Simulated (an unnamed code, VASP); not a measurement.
**Two plane-wave programs on ZnCd2Se3**

```
Zn Cd Se
1.0
    -2.12706    2.12706    9.13438
     2.12706   -2.12706    9.13438
     2.12706    2.12706   -9.13438
Zn Cd Se
1 2 3
Direct
  0.50000 0.50000 0.00000
  0.83805 0.83805 0.00000
  0.16195 0.16195 0.00000
  0.42652 0.92652 0.50000
  0.07348 0.57348 0.50000
  0.75000 0.25000 0.50000
```

Alike in both runs: task single point; functional LDA; k mesh 10 × 10 × 10; occupations gaussian, width 0.02 eV; no spin polarisation.

```csv
,VASP,unnamed code
version,VASP 6.6.1,unnamed code
potentials or method,"VASP PAW LDA potentials, release 64 (Zn, Cd, Se)","scalar-relativistic, plane waves, PAW"
plane-wave cutoff (eV),520,420
valence electrons in the cell,54,100
```

|  | VASP | unnamed code | unnamed code less VASP |
| --- | --- | --- | --- |
| gap on the k mesh at the Fermi level (eV) | 0.38 | 0.34 | -0.031 |
| least direct gap on the mesh (eV) | 0.38 | 0.34 | -0.031 |
| pressure (GPa) | -4.3 | -4.6 | -0.30 |
| traceless stress, the component that is largest in VASP (GPa) | -0.05 | -0.06 | -0.009 |
| rms of the force components (eV/Å) | 0.004 | 0.011 | +0.0066 |

LDA's correlation is that of Perdew and Zunger in VASP and of Perdew and Wang (1992) in the unnamed code. Atom by atom the forces differ by 0.007 eV/Å (rms over components). VASP's potentials hold 54 valence electrons a cell and the unnamed code's 100, so a difference there can come from the potentials and not from the codes.

How long it took:

- unnamed code: 5.7 min of wall time on 1 thread of an Intel Xeon Platinum 8488C (Sapphire Rapids), started by `dft run input.yaml --threads 1 --pin off --max-ram 2560MiB --backend cpu --events-out ev --progress --plain --runs-dir out`.

Each time is that of a single run on a host shared with other jobs, which can slow it. A time includes anything else that the run computed. The unnamed code was a development build.
